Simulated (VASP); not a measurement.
# Si3Ge in VASP: notebook

The runs below take Si3Ge through relaxation of cell and atoms, single point, with PBE.

Everything below comes from runs of VASP 6.6.1. Logs are shortened: lines on timing, memory, paths and dates and some standing lists are left out, and cuts for length are marked.

**1. The cell of the first run**

It takes space group P4/mmm (No. 123, tetragonal). Conventional cell: a = 4.224 Å, b = 4.224 Å, c = 3.985 Å, α = 90.00°, β = 90.00°, γ = 90.00°. Within 3.8 Å of Si (site symmetry mmm) lie 8 Si at 2.90 to 2.99 Å and 4 Ge at 2.90 Å. Within 3.8 Å of Si (site symmetry 4/mmm) lie 8 Si at 2.90 Å and 4 Ge at 2.99 Å. Within 3.8 Å of Ge (site symmetry 4/mmm) lie 12 Si at 2.90 to 2.99 Å.

The cell was generated, and may not be a known phase.

**2. Relaxation of cell and atoms, PBE**

Contents of INCAR:

```
ALGO = Normal
EDIFF = 1E-7
EDIFFG = -0.08
ENCUT = 500
GGA = PE
GGA_COMPAT = F
IBRION = 2
ISIF = 3
ISMEAR = 0
LASPH = T
LCHARG = F
LREAL = F
LWAVE = F
NELM = 120
NELMIN = 4
NSW = 36
PREC = Accurate
SIGMA = 0.2
```

Contents of KPOINTS:

```
k-points
0
Gamma
  5 5 5
```

Contents of POSCAR:

```
Si3Ge
1.0
    4.2235967100      0.0000000000      0.0000000000
    0.0000000000      4.2235967100      0.0000000000
    0.0000000000      0.0000000000      3.9845254400
Si Ge
3 1
Direct
    0.0000000000      0.5000000000      0.5000000000
    0.5000000000      0.0000000000      0.5000000000
    0.5000000000      0.5000000000      0.0000000000
    0.0000000000      0.0000000000      0.0000000000
```

Potentials or basis: VASP PAW PBE potentials, release 64 (Si, Ge_d).

Started as:

```bash
cat potpaw_PBE.64/Si/POTCAR potpaw_PBE.64/Ge_d/POTCAR > POTCAR
mpirun -np 1 vasp_std > vasp.out
```

OUTCAR:

```text
EDIFF = 1E-7
   EDIFFG = -0.08
   ENCUT = 500
   GGA = PE
   IBRION = 2
   ISIF = 3
   ISMEAR = 0
   LASPH = T
   LREAL = F
   NELM = 120
   NELMIN = 4
   NSW = 36
   PREC = Accurate

 ion  position               nearest neighbor table
   1  0.000  0.500  0.500-   3 2.90   4 2.90   3 2.90   4 2.90   4 2.90   4 2.90   3 2.90   3 2.90
                             2 2.99   2 2.99   2 2.99   2 2.99
   2  0.500  0.000  0.500-   3 2.90   4 2.90   3 2.90   4 2.90   3 2.90   3 2.90   4 2.90   4 2.90
                             1 2.99   1 2.99   1 2.99   1 2.99
   3  0.500  0.500  0.000-   1 2.90   2 2.90   1 2.90   2 2.90   2 2.90   2 2.90   1 2.90   1 2.90
                             4 2.99   4 2.99   4 2.99   4 2.99
   4  0.000  0.000  0.000-   1 2.90   2 2.90   1 2.90   2 2.90   1 2.90   1 2.90   2 2.90   2 2.90
                             3 2.99   3 2.99   3 2.99   3 2.99

  LATTYP: Found a simple tetragonal cell.
 ALAT       =     4.2235967100
 C/A-ratio  =     0.9433962837

  Lattice vectors:

 A1 = (   4.2235967100,   0.0000000000,   0.0000000000)
 A2 = (   0.0000000000,   4.2235967100,   0.0000000000)
 A3 = (   0.0000000000,   0.0000000000,   3.9845254400)

Analysis of symmetry for initial positions (statically):
=====================================================================
 Subroutine PRICEL returns:
 Original cell was already a primitive cell.

 Routine SETGRP: Setting up the symmetry group for a
 simple tetragonal supercell.

 Subroutine GETGRP returns: Found 16 space group operations
 (whereof 16 operations were pure point group operations)
 out of a pool of 16 trial point group operations.

The static configuration has the point symmetry D_4h.

Analysis of symmetry for dynamics (positions and initial velocities):
=====================================================================
 Subroutine PRICEL returns:
 Original cell was already a primitive cell.

 Routine SETGRP: Setting up the symmetry group for a
 simple tetragonal supercell.

 Subroutine GETGRP returns: Found 16 space group operations
 (whereof 16 operations were pure point group operations)
 out of a pool of 16 trial point group operations.

The dynamic configuration has the point symmetry D_4h.

 Subroutine INISYM returns: Found 16 space group operations
 (whereof 16 operations are pure point group operations),
 and found     1 'primitive' translations

----------------------------------------------------------------------------------------

[... 80 lines left out ...]
   PREC   = accura    normal or accurate (medium, high low for compatibility)
   ISTART =      0    job   : 0-new  1-cont  2-samecut
   ICHARG =      2    charge: 1-file 2-atom 10-const
   ISPIN  =      1    spin polarized calculation?
   LNONCOLLINEAR =      F non collinear calculations
   LSORBIT =      F    spin-orbit coupling
   LASPH  =      T    aspherical Exc in radial PAW
   ENCUT  =  500.0 eV  36.75 Ry    6.06 a.u.   7.70  7.70  7.26*2*pi/ulx,y,z
   NELM   =    120;   NELMIN=  4; NELMDL= -5     # of ELM steps
   EDIFF  = 0.1E-06   stopping-criterion for ELM
   LREAL  =      F    real-space projection
   EDIFFG = -.8E-01   stopping-criterion for IOM
   NSW    =     36    number of steps for IOM
   IBRION =      2    ionic relax: 0-MD 1-quasi-New 2-CG
   NFREE  =      1    steps in history (QN), initial steepest desc. (CG)
   ISIF   =      3    stress and relaxation
   ISYM   =      2    0-nonsym 1-usesym 2-fastsym
   POTIM  = 0.5000    time-step for ionic-motion
   TEBEG  =    0.0;   TEEND  =   0.0 temperature during run
   PSTRESS=    0.0 pullay stress
   NELECT =      26.0000    total number of electrons
   NUPDOWN=      -1.0000    fix difference up-down
   EMIN   =  10.00;   EMAX   =-10.00  energy-range for DOS
   EFERMI =   0.00;   METHOD = LEGACY
   ISMEAR =     0;   SIGMA  =   0.20  broadening in eV -4-tet -1-fermi 0-gaus
   EFERMI_NEDOS =   21; number of points for ismear=-14 and -15
   IALGO  =     38    algorithm
   IMIX   =      4    mixing-type and parameters
     AMIX     =   0.40;   BMIX     =  1.00
     AMIX_MAG =   1.60;   BMIX_MAG =  1.00
  volume/ion in A,a.u.               =      17.77       119.92
  Fermi-wavevector in a.u.,A,eV,Ry     =   1.170807  2.212505 18.650729  1.370790
  Thomas-Fermi vector in A             =   2.307260
   LORBIT       =      0    0 simple, 1 ext, 2 COOP (PROOUT), +10 PAW based schemes
   GGA     = PE    functional components
   LHFCALC =     F    Hartree Fock is set to
   AEXX    =    0.0000 exact exchange contribution
   IVDW    =     0    specifies the selected vdW correction
   LEPSILON=     F    determine dielectric tensor
   LRPA    =     F    only Hartree local field effects (RPA)
 conjugate gradient relaxation of ions
 non-spin polarized calculation
 Gauss-broadening in eV      SIGMA  =   0.20
  energy-cutoff  :      500.00
  volume of cell :       71.08
 maximum number of plane-waves:      1823
 NGX is ok and might be reduce to    32

--------------------------------------- Ionic step        1  -------------------------------------------

 number of electron      26.0000005 magnetization

 Free energy of the ion-electron system (eV)
  ---------------------------------------------------
  ext. energy  EPLUGINS =         0.00000000
  ---------------------------------------------------
  free energy    TOTEN  =       -18.50194911 eV

  energy without entropy =      -18.47835590  energy(sigma->0) =      -18.49015250

------------------------ aborting loop because EDIFF is reached ----------------------------------------

  FORCE on cell =-STRESS in cart. coord.  units (eV):
  Direction    XX          YY          ZZ          XY          YZ          ZX
  --------------------------------------------------------------------------------------
  -------------------------------------------------------------------------------------
  Total       -2.8346813     -2.8346813     -3.0326019      0.0000000     -0.0000000      0.0000000
  in kB      -63.8959508    -63.8959508    -68.3572366      0.0000000     -0.0000000      0.0000000
  external PRESSURE =     -65.3830461 kB  Pullay stress =       0.0000000 kB
[... 63 lines left out ...]
--------------------------------------- Ionic step        3  -------------------------------------------

 number of electron      25.9999994 magnetization

 Free energy of the ion-electron system (eV)
  ---------------------------------------------------
  ext. energy  EPLUGINS =         0.00000000
  ---------------------------------------------------
  free energy    TOTEN  =       -18.64849371 eV

  energy without entropy =      -18.62850537  energy(sigma->0) =      -18.63849954

 E-fermi :   8.7931     XC(G=0): -11.1027

 val. band max:        8.7125199135   @ k =   0.4000   0.4000   0.0000
 cond. band min:       8.8588978146   @ k =   0.4000   0.4000   0.0000
 fundamental gap:      0.1463779010
 Fermi energy:         8.7931122177

 k-point     1 :       0.0000    0.0000    0.0000
  band No.  band energies     occupation
      1     -16.0035      2.00000
      2     -15.9982      2.00000
      3     -15.9893      2.00000
      4     -15.9893      2.00000
      5     -15.9876      2.00000
      6      -5.0289      2.00000
[... 380 lines left out ...]
  FREE ENERGIE OF THE ION-ELECTRON SYSTEM (eV)
  ---------------------------------------------------
  free  energy   TOTEN  =       -18.6484937141 eV

  energy  without entropy=      -18.6285053710  energy(sigma->0) =      -18.63849954

 reached required accuracy - stopping structural energy minimisation
```

OSZICAR:

```text
N       E                     dE             d eps       ncg     rms          rms(c)
DAV:   1     0.137122062761E+03    0.13712E+03   -0.11983E+04   645   0.247E+03
DAV:   2    -0.691595859766E+00   -0.13781E+03   -0.13556E+03   628   0.493E+02
DAV:   3    -0.179408478728E+02   -0.17249E+02   -0.16806E+02   774   0.112E+02
[... 27 lines left out ...]
DAV:   5    -0.186484952636E+02    0.21937E-04   -0.22182E-05   746   0.625E-02    0.124E-02
DAV:   6    -0.186484938876E+02    0.13760E-05   -0.37904E-06   827   0.351E-02    0.404E-03
DAV:   7    -0.186484935940E+02    0.29357E-06   -0.23802E-07   517   0.393E-03    0.991E-04
DAV:   8    -0.186484937299E+02   -0.13587E-06   -0.18232E-07   441   0.866E-03    0.344E-04
DAV:   9    -0.186484937141E+02    0.15800E-07   -0.62266E-09   324   0.122E-03
   3 F= -.18648494E+02 E0= -.18638500E+02  d E =-.146545E+00
```

It took 41 s on 1 thread of Intel Xeon (Emerald Rapids), shared host; peak memory 0.18 GiB.

Results:

| Item | Value |
| --- | --- |
| Free energy | -18.6485 eV |
| Relaxed volume | 16.11 Å³/atom |
| Relaxed cell | a = 4.091 Å, b = 4.091 Å, c = 3.850 Å, α = 90.00°, β = 90.00°, γ = 90.00° |
| Space group after relaxing (to 0.1 Å) | P4/mmm (No. 123) |
| Energy gained by relaxing | 36.6 meV/atom |
| Ionic steps | 3 |
| Pressure after relaxing | 0.0 GPa |
| Band gap on the k mesh | zero (bands 13 and 14 overlap by 3.25 eV) |

Step by step:
```tsv
step	energy change (eV)	largest force (eV/Å)	pressure (GPa)	volume (Å³)
1	0.0000	0.0000	-6.54	71.08
2	-0.1453	0.0000	0.71	63.88
3	-0.1465	0.0000	0.01	64.43
```

Final structure:
```cif
data_structure
_symmetry_space_group_name_H-M 'P 1'
_symmetry_Int_Tables_number 1
_cell_length_a 4.0906
_cell_length_b 4.0906
_cell_length_c 3.8503
_cell_angle_alpha 90.000
_cell_angle_beta 90.000
_cell_angle_gamma 90.000
_cell_volume 64.43
loop_
_atom_site_label
_atom_site_type_symbol
_atom_site_fract_x
_atom_site_fract_y
_atom_site_fract_z
_atom_site_occupancy
Si1 Si 0.00000 0.50000 0.50000 1
Si2 Si 0.50000 0.00000 0.50000 1
Si3 Si 0.50000 0.50000 0.00000 1
Ge1 Ge 0.00000 0.00000 0.00000 1
```

Levels at points of the mesh, in eV from the Fermi level:
```csv
k point,band 9,band 10,band 11,band 12,band 13,band 14,band 15,band 16,band 17
"(0.00, 0.00, 0.00)",-5.18,-4.90,-4.39,-3.75,2.18,2.18,2.88,3.13,3.55
```

**3. Single point, PBE**

This run uses another cell than the first one, of 16.20 Å³/atom.

Contents of INCAR:

```
PREC = Accurate
ENCUT = 500
EDIFF = 1E-6
ISMEAR = 0
SIGMA = 0.2
LREAL = F
LASPH = T
NELM = 120
ALGO = Normal
ISIF = 2
LWAVE = F
LCHARG = T
GGA = PE
LELF = T
LVHAR = T
NBANDS = 21
GGA_COMPAT = F
```

Contents of KPOINTS:

```
regular mesh
0
Gamma
  5 5 5
```

Contents of POSCAR:

```
Si3Ge
1.0
    4.0995416486      0.0000000000      0.0000000000
    0.0000000000      4.0995416486      0.0000000000
    0.0000000000      0.0000000000      3.8562273002
Si Ge
3 1
Direct
    0.0000000000      0.5000000000      0.5000000000
    0.5000000000      0.0000000000      0.5000000000
    0.5000000000      0.5000000000      0.0000000000
    0.0000000000      0.0000000000      0.0000000000
```

Potentials or basis: VASP PAW PBE potentials, release 64 (Si, Ge_d).

Started as:

```bash
cat potpaw_PBE.64/Si/POTCAR potpaw_PBE.64/Ge_d/POTCAR > POTCAR
mpirun -np 1 vasp_std > vasp.out
```

OUTCAR:

```text
PREC = Accurate
   ENCUT = 500
   EDIFF = 1E-6
   ISMEAR = 0
   LREAL = F
   LASPH = T
   NELM = 120
   ISIF = 2
   GGA = PE

 ion  position               nearest neighbor table
   1  0.000  0.500  0.500-   3 2.81   4 2.81   3 2.81   4 2.81   4 2.81   4 2.81   3 2.81   3 2.81
                             2 2.90   2 2.90   2 2.90   2 2.90
   2  0.500  0.000  0.500-   3 2.81   4 2.81   3 2.81   4 2.81   3 2.81   3 2.81   4 2.81   4 2.81
                             1 2.90   1 2.90   1 2.90   1 2.90
   3  0.500  0.500  0.000-   1 2.81   2 2.81   1 2.81   2 2.81   2 2.81   2 2.81   1 2.81   1 2.81
                             4 2.90   4 2.90   4 2.90   4 2.90
   4  0.000  0.000  0.000-   1 2.81   2 2.81   1 2.81   2 2.81   1 2.81   1 2.81   2 2.81   2 2.81
                             3 2.90   3 2.90   3 2.90   3 2.90

  LATTYP: Found a simple tetragonal cell.
 ALAT       =     4.0995416486
 C/A-ratio  =     0.9406484019

  Lattice vectors:

 A1 = (   4.0995416486,   0.0000000000,   0.0000000000)
 A2 = (   0.0000000000,   4.0995416486,   0.0000000000)
 A3 = (   0.0000000000,   0.0000000000,   3.8562273002)

Analysis of symmetry for initial positions (statically):
[... 172 lines left out ...]

 val. band max:        8.6530780669   @ k =   0.4000   0.4000   0.0000
 cond. band min:       8.7962072446   @ k =   0.4000   0.4000   0.0000
 fundamental gap:      0.1431291777
 Fermi energy:         8.7221564300

 k-point     1 :       0.0000    0.0000    0.0000
  band No.  band energies     occupation
      1     -16.0734      2.00000
      2     -16.0683      2.00000
      3     -16.0594      2.00000
      4     -16.0594      2.00000
      5     -16.0575      2.00000
      6      -5.0486      2.00000
[... 421 lines left out ...]
     20      15.9147      0.00000
     21      16.9435      0.00000

------------------------ aborting loop because EDIFF is reached ----------------------------------------

  FORCE on cell =-STRESS in cart. coord.  units (eV):
  Direction    XX          YY          ZZ          XY          YZ          ZX
  --------------------------------------------------------------------------------------
  -------------------------------------------------------------------------------------
  Total       -0.2443227     -0.2443227     -0.1317327      0.0000000      0.0000000      0.0000000
  in kB       -6.0400598     -6.0400598     -3.2566500      0.0000000      0.0000000      0.0000000
  external PRESSURE =      -5.1122565 kB  Pullay stress =       0.0000000 kB

 VOLUME and BASIS-vectors are now :
 -----------------------------------------------------------------------------
  energy-cutoff  :      500.00
  volume of cell :       64.81
      direct lattice vectors                 reciprocal lattice vectors
     4.099541649  0.000000000  0.000000000     0.243929709  0.000000000  0.000000000
     0.000000000  4.099541649  0.000000000     0.000000000  0.243929709  0.000000000
     0.000000000  0.000000000  3.856227300     0.000000000  0.000000000  0.259320813

 POSITION                                       TOTAL-FORCE (eV/Angst)
 -----------------------------------------------------------------------------------
      0.00000      2.04977      1.92811         0.000000      0.000000      0.000000
      2.04977      0.00000      1.92811         0.000000      0.000000      0.000000
      2.04977      2.04977      0.00000         0.000000      0.000000      0.000000
      0.00000      0.00000      0.00000         0.000000      0.000000      0.000000
 -----------------------------------------------------------------------------------
    total drift:                                0.000000     -0.000000     -0.000000

  FREE ENERGIE OF THE ION-ELECTRON SYSTEM (eV)
  ---------------------------------------------------
  free  energy   TOTEN  =       -18.6466980892 eV

  energy  without entropy=      -18.6265888075  energy(sigma->0) =      -18.63664345
```

stdout:

```text
POSCAR found type information on POSCAR SiGe
 POSCAR found :  2 types and       4 ions
 scaLAPACK will be used
 LDA part: xc-table for (Slater+PW92), standard interpolation
 POSCAR, INCAR and KPOINTS ok, starting setup
 FFT: planning ... GRIDC
 FFT: planning ... GRID_SOFT
 FFT: planning ... GRID
 WAVECAR not read
 entering main loop
```

It took 18 s on 1 thread of Intel Xeon 8481C, shared host; peak memory 0.17 GiB.

What came out:

```
Free energy            : -18.6467 eV
Pressure               : -0.5 GPa
Band gap on the k mesh : zero (bands 13 and 14 overlap by 3.22 eV)
```

Stress tensor (GPa, compression positive):
```
-0.60  0.00  0.00
 0.00 -0.60  0.00
 0.00  0.00 -0.33
```

Levels at points of the mesh, in eV from the Fermi level:
| k point | band 9 | band 10 | band 11 | band 12 | band 13 | band 14 | band 15 | band 16 | band 17 | band 18 |
| --- | --- | --- | --- | --- | --- | --- | --- | --- | --- | --- |
| (0.00, 0.00, 0.00) | -5.15 | -4.91 | -4.35 | -3.75 | 2.16 | 2.16 | 2.86 | 3.12 | 3.54 | 3.54 |

**4. Single point, PBE**

This run uses another cell than the first one, of 16.13 Å³/atom.

Contents of INCAR:

```
SYSTEM = Si3Ge
PREC = Accurate ; ENCUT = 500
EDIFF = 1E-6 ; ISMEAR = 0
SIGMA = 0.2 ; LREAL = .FALSE.
LASPH = .TRUE. ; NELM = 120
ALGO = Normal ; ISIF = 2
LWAVE = .FALSE. ; LCHARG = .FALSE.
GGA = PE ; NBANDS = 21
GGA_COMPAT = .FALSE.
```

Contents of KPOINTS:

```
Automatic mesh
0
G
  5 5 5
  0 0 0
```

Contents of POSCAR:

```
Si3Ge
1.0
    4.0111786706      0.0000000000      0.0000000000
    0.0000000000      4.0111786706      0.0000000000
    0.0000000000      0.0000000000      4.0111786706
Si Ge
3 1
Direct
    0.0000000000      0.5000000000      0.5000000000
    0.5000000000      0.5000000000      0.0000000000
    0.5000000000      0.0000000000      0.5000000000
    0.0000000000      0.0000000000      0.0000000000
```

Started as:

```bash
cat potpaw_PBE.64/Si/POTCAR potpaw_PBE.64/Ge_d/POTCAR > POTCAR
mpirun -np 1 vasp_std > vasp.out
```

Wall time 7.5 s (1 thread of Intel Xeon 8481C, shared host); peak memory 0.17 GiB.

Results (log left out):

- Free energy: -18.6164 eV
- Pressure: -0.3 GPa
- Band gap on the k mesh: zero (bands 13 and 14 overlap by 3.59 eV)

Levels at points of the mesh, in eV from the Fermi level:
```csv
k point,band 9,band 10,band 11,band 12,band 13,band 14,band 15,band 16,band 17,band 18
"(0.00, 0.00, 0.00)",-4.88,-4.88,-4.42,-4.42,2.80,2.80,2.80,3.05,3.05,3.05
```

[end of part 1 of 2]

The gap in the log of VASP goes by the Fermi energy; the results here count the filled bands.